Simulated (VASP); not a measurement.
KZnF3, 5 atoms in the cell. The typed cell holds 5 atoms: a = 4.050 Å, b = 4.050 Å, c = 4.050 Å, α = 90.00°, β = 90.00°, γ = 90.00°. 

```yaml
Program: VASP 6.6.1
Task: relaxation of the atoms
Functional: PBE
Potentials_or_basis: VASP PAW PBE potentials, release 64 (K_sv, Zn, F)
Cutoff: 520 eV
k_mesh: 4 × 4 × 4
Occupations: gaussian, width 0.01 eV
Spin: no spin polarisation
Dipole_correction: no
Further_INCAR_settings: ALGO = Normal; EDIFF = 1e-06; IBRION = 2; EDIFFG = -0.05; NSW = 50
```

Potentials or basis: VASP PAW PBE potentials, release 64 (K_sv, Zn, F).

The run is started by

```console
$ cat potpaw_PBE.64/K_sv/POTCAR potpaw_PBE.64/Zn/POTCAR potpaw_PBE.64/F/POTCAR > POTCAR
$ mpirun -np 1 vasp_std > vasp.out
```

Hardware: 1 thread of Intel(R) Xeon(R) Platinum 8259CL CPU @ 2.50GHz (Skylake/Cascade Lake) (shared host).

**Question.** How long does it take, and how much memory?

**Answer.** Run time: 3.4 min on 1 thread of Intel(R) Xeon(R) Platinum 8259CL CPU @ 2.50GHz (Skylake/Cascade Lake), with other jobs on the host, peak memory 0.2 GiB. Counts: scf iterations 44, k points 36, ion steps 5.
